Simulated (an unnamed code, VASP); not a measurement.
## Two plane-wave programs on TiCo

```
Ti Co
1.0
     2.98500    0.00000    0.00000
     0.00000    2.98500    0.00000
     0.00000    0.00000    2.98500
Ti Co
1 1
Direct
  0.00000 0.00000 0.00000
  0.50000 0.50000 0.50000
```

Alike in both runs: task single point; functional LDA; k mesh 12 × 12 × 12; occupations gaussian, width 0.05 eV; non-collinear spin, spin-orbit coupling.

|  | VASP | unnamed code |
| --- | --- | --- |
| version | VASP 6.6.1 | unnamed code |
| potentials or method | VASP PAW LDA potentials, release 64 (Ti_sv, Co) | plane waves, PAW |
| plane-wave cutoff (eV) | 520 | 420 |
| valence electrons in the cell | 21 | 29 |

```tsv
	VASP	unnamed code	unnamed code less VASP
pressure (GPa)	-15.0	-14.2	+0.71
net moment per atom (μB)	0.15	0.29	+0.141
```

The net moments are unlike, so the other rows may belong to different states. LDA's correlation is that of Perdew and Zunger in VASP and of Perdew and Wang (1992) in the unnamed code. VASP's potentials hold 21 valence electrons a cell and the unnamed code's 29, so a difference there can come from the potentials and not from the codes. The unnamed code's warnings: stress scf threshold loose.

Run times:

|  | VASP | unnamed code |
| --- | --- | --- |
| wall time | not given | 61 s |
| run on | 1 core | 4 threads |
| processor | virtual AMD Turin | Arm Neoverse V2 |
| launch command | `mpirun -np 1 vasp_ncl > vasp.out` | `dft run input.yaml --threads 4 --pin off --max-ram 7168MiB --backend cpu --events-out ev --progress --plain --runs-dir out` |

Each time is that of a single run on a shared host, so it is rough. A time includes anything else that the run computed. The unnamed code was a development build.
